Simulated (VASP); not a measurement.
# BAs in VASP: single point with PBEsol

Aim: the single point of BAs with PBEsol.

All numbers are computed with VASP 6.6.1; they aren't measurements. Logs are shortened: lines on timing, memory, paths and dates and some standing lists are left out, and cuts for length are marked.

## Step 1: The cell of the first run

The cell holds a slab with vacuum, 2 atoms: a = 3.330 Å, b = 3.330 Å, c = 21.560 Å, α = 90.00°, β = 90.00°, γ = 120.00°.

## Step 2: Single point, PBEsol

INCAR reads:

```
  ALGO = Normal
  DIPOL = 0.5 0.5 0.660
  EDIFF = 1E-6
  ENCUT = 420
  GGA = PS
  GGA_COMPAT = False
  IDIPOL = 3
  ISIF = 2
  ISMEAR = 0
  LASPH = True
  LCHARG = False
  LDIPOL = True
  LREAL = False
  LWAVE = False
  NBANDS = 11
  NELM = 120
  NELMDL = -8
  PREC = Accurate
  SIGMA = 0.04
```

KPOINTS reads:

```
k-points
0
Gamma
  12 12 1
```

POSCAR reads:

```
BAs
1.0
    3.3303547932      0.0000000000      0.0000000000
   -1.6651773966      2.8841718545      0.0000000000
    0.0000000000      0.0000000000     21.5600000000
B As
1 1
Direct
    0.3333333333      0.6666666667      0.6600357850
    0.0000000000      0.0000000000      0.6589877998
```

Potentials or basis: VASP PAW PBE potentials, release 64 (B, As).

Launch:

```console
$ cat potpaw_PBE.64/B/POTCAR potpaw_PBE.64/As/POTCAR > POTCAR
$ mpirun -np 1 vasp_std > vasp.out
```

OUTCAR:

```text
EDIFF = 1E-6
   ENCUT = 420
   GGA = PS
   ISIF = 2
   ISMEAR = 0
   LASPH = True
   LREAL = False
   NELM = 120
   NELMDL = -8
   PREC = Accurate

 ion  position               nearest neighbor table
   1  0.333  0.667  0.660-   2 1.92   2 1.92   2 1.92
   2  0.000  0.000  0.659-   1 1.92   1 1.92   1 1.92

  LATTYP: Found a hexagonal cell.
 ALAT       =     3.3303547932
 C/A-ratio  =     6.4737847283

  Lattice vectors:

 A1 = (   3.3303547932,   0.0000000000,   0.0000000000)
 A2 = (  -1.6651773966,   2.8841718545,   0.0000000000)
 A3 = (   0.0000000000,   0.0000000000,  21.5600000000)

Analysis of symmetry for initial positions (statically):
=====================================================================
 Subroutine PRICEL returns:
 Original cell was already a primitive cell.

 Routine SETGRP: Setting up the symmetry group for a
 hexagonal supercell.

 Subroutine GETGRP returns: Found  6 space group operations
 (whereof  6 operations were pure point group operations)
 out of a pool of 24 trial point group operations.

The static configuration has the point symmetry C_3v.

Analysis of symmetry for dynamics (positions and initial velocities):
=====================================================================
 Subroutine PRICEL returns:
 Original cell was already a primitive cell.

 Routine SETGRP: Setting up the symmetry group for a
 hexagonal supercell.

 Subroutine GETGRP returns: Found  6 space group operations
 (whereof  6 operations were pure point group operations)
 out of a pool of 24 trial point group operations.

The dynamic configuration has the point symmetry C_3v.

 Subroutine INISYM returns: Found  6 space group operations
 (whereof  6 operations are pure point group operations),
 and found     1 'primitive' translations

----------------------------------------------------------------------------------------

                                     Primitive cell

  volume of cell :     207.0906

  direct lattice vectors                    reciprocal lattice vectors
     3.330354793  0.000000000  0.000000000     0.300268308  0.173359989  0.000000000
    -1.665177397  2.884171854  0.000000000     0.000000000  0.346719977  0.000000000
     0.000000000  0.000000000 21.560000000     0.000000000  0.000000000  0.046382189

  length of vectors
     3.330354793  3.330354793 21.560000000     0.346719977  0.346719977  0.046382189

  position of ions in fractional coordinates (direct lattice)
     0.333333333  0.666666667  0.660035785
     0.000000000  0.000000000  0.658987800

  ion indices of the primitive-cell ions
   primitive index   ion index
                 1           1
                 2           2

----------------------------------------------------------------------------------------

 KPOINTS: k-points

Automatic generation of k-mesh.
 Grid dimensions read from file:
 generate k-points for:   12   12    1

 Generating k-lattice:

  Cartesian coordinates                     Fractional coordinates (reciprocal lattice)
     0.025022359  0.014446666  0.000000000     0.083333333  0.000000000  0.000000000
     0.000000000  0.028893331  0.000000000     0.000000000  0.083333333  0.000000000
     0.000000000  0.000000000  0.046382189     0.000000000  0.000000000  1.000000000

  Length of vectors
     0.028893331  0.028893331  0.046382189

  Shift w.r.t. Gamma in fractional coordinates (k-lattice)
     0.000000000  0.000000000  0.000000000

 Subroutine IBZKPT returns following result:
 ===========================================

 Found     19 irreducible k-points:

 Following reciprocal coordinates:
            Coordinates               Weight
  0.000000  0.000000  0.000000      1.000000
  0.083333  0.000000  0.000000      6.000000
  0.166667  0.000000  0.000000      6.000000
  0.250000  0.000000  0.000000      6.000000
  0.333333  0.000000  0.000000      6.000000
  0.416667  0.000000  0.000000      6.000000
[... 11 lines left out ...]
  0.333333  0.250000  0.000000     12.000000
  0.333333  0.333333  0.000000      2.000000
   k-points           NKPTS =     19   k-points in BZ     NKDIM =     19   number of bands    NBANDS=     11
   number of dos      NEDOS =    301   number of ions     NIONS =      2
   total plane-waves  NPLWV =  82944
   dimension x,y,z NGX =    24 NGY =   24 NGZ =  144
   dimension x,y,z NGXF=    48 NGYF=   48 NGZF=  288
   ions per type =               1   1
   NGX,Y,Z   is equivalent  to a cutoff of  11.98, 11.98, 11.10 a.u.
   NGXF,Y,Z  is equivalent  to a cutoff of  23.96, 23.96, 22.21 a.u.
 SYSTEM =  unknown system
   PREC   = accura    normal or accurate (medium, high low for compatibility)
   ISTART =      0    job   : 0-new  1-cont  2-samecut
   ICHARG =      2    charge: 1-file 2-atom 10-const
   ISPIN  =      1    spin polarized calculation?
   LNONCOLLINEAR =      F non collinear calculations
   LSORBIT =      F    spin-orbit coupling
   LASPH  =      T    aspherical Exc in radial PAW
   ENCUT  =  420.0 eV  30.87 Ry    5.56 a.u.   5.57  5.57 36.03*2*pi/ulx,y,z
   NELM   =    120;   NELMIN=  2; NELMDL= -8     # of ELM steps
   EDIFF  = 0.1E-05   stopping-criterion for ELM
   LREAL  =      F    real-space projection
   EDIFFG = 0.1E-04   stopping-criterion for IOM
   NSW    =      0    number of steps for IOM
   IBRION =     -1    ionic relax: 0-MD 1-quasi-New 2-CG
   NFREE  =      0    steps in history (QN), initial steepest desc. (CG)
   ISIF   =      2    stress and relaxation
   ISYM   =      2    0-nonsym 1-usesym 2-fastsym
   POTIM  = 0.5000    time-step for ionic-motion
   TEBEG  =    0.0;   TEEND  =   0.0 temperature during run
   PSTRESS=    0.0 pullay stress
   NELECT =       8.0000    total number of electrons
   NUPDOWN=      -1.0000    fix difference up-down
   EMIN   =  10.00;   EMAX   =-10.00  energy-range for DOS
   EFERMI =   0.00;   METHOD = LEGACY
   ISMEAR =     0;   SIGMA  =   0.04  broadening in eV -4-tet -1-fermi 0-gaus
   EFERMI_NEDOS =   21; number of points for ismear=-14 and -15
   IALGO  =     38    algorithm
   IMIX   =      4    mixing-type and parameters
     AMIX     =   0.40;   BMIX     =  1.00
     AMIX_MAG =   1.60;   BMIX_MAG =  1.00
  volume/ion in A,a.u.               =     103.55       698.76
  Fermi-wavevector in a.u.,A,eV,Ry     =   0.553416  1.045804  4.167040  0.306269
  Thomas-Fermi vector in A             =   1.586279
   LORBIT       =      0    0 simple, 1 ext, 2 COOP (PROOUT), +10 PAW based schemes
   GGA     = PS    functional components
   LHFCALC =     F    Hartree Fock is set to
   AEXX    =    0.0000 exact exchange contribution
   IVDW    =     0    specifies the selected vdW correction
   LEPSILON=     F    determine dielectric tensor
   LRPA    =     F    only Hartree local field effects (RPA)
 non-spin polarized calculation
 Gauss-broadening in eV      SIGMA  =   0.04
  energy-cutoff  :      420.00
  volume of cell :      207.09
 maximum number of plane-waves:      4129
 NGX is ok and might be reduce to    24
   NGX = 11   NGY = 11   NGZ = 73

 number of electron       8.0000001 magnetization

 dipolmoment           0.000000      0.000000      0.001130 electrons x Angstroem

 Free energy of the ion-electron system (eV)
  ---------------------------------------------------
  ext. energy  EPLUGINS =         0.00000000
  ---------------------------------------------------
  free energy    TOTEN  =       -11.23418175 eV

  energy without entropy =      -11.23418175  energy(sigma->0) =      -11.23418175

 E-fermi :  -3.3112     XC(G=0):  -2.0221

 val. band max:       -3.5169610350   @ k =   0.3333   0.3333   0.0000
 cond. band min:      -2.8022115111   @ k =   0.3333   0.3333   0.0000
 fundamental gap:      0.7147495239
 Fermi energy:        -3.3111651989

 k-point     1 :       0.0000    0.0000    0.0000
  band No.  band energies     occupation
      1     -17.5909      2.00000
      2      -7.6618      2.00000
      3      -4.9830      2.00000
      4      -4.9830      2.00000
      5       0.1414      0.00000
      6       0.8800      0.00000
      7       1.2011      0.00000
      8       1.4404      0.00000
      9       1.4404      0.00000
     10       1.4799      0.00000
     11       2.3090      0.00000

 k-point     2 :       0.0833    0.0000    0.0000
  band No.  band energies     occupation
      1     -17.4907      2.00000
      2      -7.5481      2.00000
      3      -5.6183      2.00000
      4      -5.2081      2.00000
      5       0.2613      0.00000
      6       0.8223      0.00000
      7       1.3226      0.00000
      8       1.6008      0.00000
      9       1.8832      0.00000
     10       1.8961      0.00000
     11       2.4283      0.00000

 k-point     3 :       0.1667    0.0000    0.0000
  band No.  band energies     occupation
      1     -17.1934      2.00000
      2      -7.2103      2.00000
      3      -7.0237      2.00000
      4      -5.7266      2.00000
      5       0.3676      0.00000
      6       0.6417      0.00000
      7       1.6789      0.00000
      8       1.9770      0.00000
      9       2.6660      0.00000
     10       2.9593      0.00000
     11       3.0398      0.00000
[... 197 lines left out ...]
 k-point    18 :       0.3333    0.2500    0.0000
  band No.  band energies     occupation
      1     -14.7216      2.00000
      2     -11.4447      2.00000
      3      -9.3413      2.00000
      4      -4.0489      2.00000
      5      -2.2994      0.00000
      6       2.6885      0.00000
      7       3.1212      0.00000
      8       4.3719      0.00000
      9       5.2553      0.00000
     10       5.9284      0.00000
     11       6.1108      0.00000

 k-point    19 :       0.3333    0.3333    0.0000
  band No.  band energies     occupation
      1     -14.5258      2.00000
      2     -11.4856      2.00000
      3      -9.7512      2.00000
      4      -3.5170      2.00000
      5      -2.8022      0.00000
      6       2.8022      0.00000
      7       3.3767      0.00000
      8       5.0483      0.00000
      9       5.8664      0.00000
     10       6.2797      0.00000
     11       6.8372      0.00000

------------------------ aborting loop because EDIFF is reached ----------------------------------------

 vacuum level on the upper side and lower side of the slab       (xc-potential included)        -0.002        -0.023

  FORCE on cell =-STRESS in cart. coord.  units (eV):
  Direction    XX          YY          ZZ          XY          YZ          ZX
  --------------------------------------------------------------------------------------
  -------------------------------------------------------------------------------------
  Total        1.2729990      1.2729990     -0.0067863     -0.0000000      0.0000000     -0.0000000
  in kB        9.8486851      9.8486851     -0.0525028     -0.0000000      0.0000000     -0.0000000
  external PRESSURE =       6.5482891 kB  Pullay stress =       0.0000000 kB

 VOLUME and BASIS-vectors are now :
 -----------------------------------------------------------------------------
  energy-cutoff  :      420.00
  volume of cell :      207.09
      direct lattice vectors                 reciprocal lattice vectors
     3.330354793  0.000000000  0.000000000     0.300268308  0.173359989  0.000000000
    -1.665177397  2.884171854  0.000000000     0.000000000  0.346719977  0.000000000
     0.000000000  0.000000000 21.560000000     0.000000000  0.000000000  0.046382189

 POSITION                                       TOTAL-FORCE (eV/Angst)
 -----------------------------------------------------------------------------------
     -0.00000      1.92278     14.23037         0.000000     -0.000000     -0.026169
      0.00000      0.00000     14.20778        -0.000000      0.000000      0.026169
 -----------------------------------------------------------------------------------
    total drift:                               -0.000000      0.000000      0.000007

  FREE ENERGIE OF THE ION-ELECTRON SYSTEM (eV)
  ---------------------------------------------------
  free  energy   TOTEN  =       -11.2341817546 eV

  energy  without entropy=      -11.2341817546  energy(sigma->0) =      -11.23418175

 vacuum level on the upper side and lower side of the slab         1.332         1.310
```

Wall time 64 s (1 thread of Intel Xeon 8481C, shared host); peak memory 0.27 GiB.

What came out:

```
Free energy            : -11.2342 eV
Largest force          : 0.026 eV/Å
Band gap on the k mesh : 0.71 eV
```

Forces in eV/Å, atoms in the order of the input:
```
B    0.000  0.000 -0.026
As   0.000  0.000  0.026
```

Caveat: semilocal functionals underestimate gaps, and a narrow one can read as zero; the PAW data sets were made with another functional, which shifts forces and pressure a little.
